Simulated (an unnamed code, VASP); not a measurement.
One calculation of Mn, two programs

```
Mn
1.0
     2.25319    0.00000    0.00000
     0.00000    2.25319    0.00000
     0.00000    0.00000    2.25319
Mn
1
Direct
  0.00000 0.00000 0.00000
```

Alike in both runs: functional PBEsol; k mesh 13 × 13 × 13; occupations fermi-dirac, width 0.1 eV; no spin polarisation.

The unnamed code relaxed the structure, and its values are those at the end. VASP's run is a single point on that final structure, the one shown.

|  | VASP | unnamed code |
| --- | --- | --- |
| version | VASP 6.6.1 | unnamed code |
| potentials or method | VASP PAW PBE potentials, release 64 (Mn_pv) | plane waves (420 eV) with PAW, scalar-relativistic |
| plane-wave cutoff (eV) | 500 | 420 |
| valence electrons in the cell | 13 | 15 |

|  | VASP | unnamed code | unnamed code less VASP |
| --- | --- | --- | --- |
| pressure (GPa) | 0.3 | 0.0 | -0.28 |

VASP's potentials were made for PBE, not for PBEsol, and the unnamed code warns of the same on its side. VASP's potentials hold 13 valence electrons a cell and the unnamed code's 15, so a difference there can come from the potentials and not from the codes.
